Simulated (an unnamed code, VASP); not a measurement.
## Two plane-wave programs on ScAs4

```
Sc As
1.0
    -3.69928    3.69928    1.83036
     3.69928   -3.69928    1.83036
     3.69928    3.69928   -1.83036
Sc As
1 4
Direct
  0.00000 0.00000 0.00000
  0.35519 0.19852 0.55371
  0.64481 0.80148 0.44629
  0.80148 0.35519 0.15667
  0.19852 0.64481 0.84333
```

Change from the starting cell: species swapped into the VAu4 type (I4/m, No. 87).

Alike in both runs: task single point; functional PBE; k mesh 6 × 6 × 6; occupations gaussian, width 0.1 eV; collinear spin.

```csv
,VASP,unnamed code
version,VASP 6.6.1,unnamed code
potentials or method,"VASP PAW PBE potentials, release 64 (Sc_sv, As)","scalar-relativistic, plane waves, PAW"
plane-wave cutoff (eV),500,420
valence electrons in the cell,31,71
```

The unnamed code gave:

* gap on the k mesh at the Fermi level (eV): none
* pressure (GPa): 0.0
* traceless stress, the component that is largest in VASP (GPa): -0.06
* rms of the force components (eV/Å): 0.001
* net moment per atom (μB): 0.00

**Question.** Estimate VASP's values.

**Answer.** gap on the k mesh at the Fermi level (eV): none; pressure (GPa): 0.3; traceless stress, the component that is largest in VASP (GPa): -0.01; rms of the force components (eV/Å): 0.025; net moment per atom (μB): 0.00.

Atom by atom the forces differ by 0.026 eV/Å (rms over components). A gap of «none» marks a metal or a gap that the smearing closes. With one functional, cell and mesh, what is left measures potentials, basis and numerics. VASP's potentials hold 31 valence electrons a cell and the unnamed code's 71, so a difference there can come from the potentials and not from the codes. The unnamed code's warnings: seeded moment not kept.

Cost of the runs:

- unnamed code: 77 s of wall time on 1 thread of an Intel Xeon at 2.5 GHz (Skylake/Cascade Lake), started by `dft run input.yaml --threads 1 --pin off --max-ram 2560MiB --backend cpu --events-out ev --progress --plain --runs-dir out`.

Each run was timed once on a shared host, so it is rough. A run may also have computed things that aren't shown. The unnamed code was a development build.
